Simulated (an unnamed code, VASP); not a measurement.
Cd: VASP beside the unnamed code

```
Cd
1.0
     3.00071    0.00000    0.00000
    -1.50036    2.59869    0.00000
     0.00000    0.00000    5.92616
Cd
2
Direct
  0.33333 0.66667 0.25000
  0.66667 0.33333 0.75000
```

Alike in both runs: task single point; functional PBE; k mesh 12 × 12 × 6; occupations gaussian, width 0.01 eV; no spin polarisation.

|  | VASP | unnamed code |
| --- | --- | --- |
| version | VASP 6.6.1 | unnamed code |
| potentials or method | VASP PAW PBE potentials, release 64 (Cd) | plane waves (420 eV) with PAW, scalar-relativistic |
| plane-wave cutoff (eV) | 520 | 420 |
| valence electrons in the cell | 24 | 40 |

|  | VASP | unnamed code | unnamed code less VASP |
| --- | --- | --- | --- |
| pressure (GPa) | 0.2 | -0.1 | -0.27 |
| traceless stress, the component that is largest in VASP (GPa) | -0.19 | -0.06 | +0.132 |

VASP's potentials hold 24 valence electrons a cell and the unnamed code's 40, so a difference there can come from the potentials and not from the codes.

Run times:

|  | VASP | unnamed code |
| --- | --- | --- |
| wall time | not given | 3.7 s |
| run on | 1 core | 1 thread |
| processor | Intel Xeon Platinum 8259CL (Skylake/Cascade Lake) | Intel Xeon Platinum 8259CL (Skylake/Cascade Lake) |
| launch command | `mpirun -np 1 vasp_std > vasp.out` | `dft run input.yaml --threads 1 --pin off --max-ram 3584MiB --backend cpu --events-out ev --progress --plain --runs-dir out` |

Each run was timed once on a shared host, so it is rough. A time includes anything else that the run computed. The unnamed code was a development build.
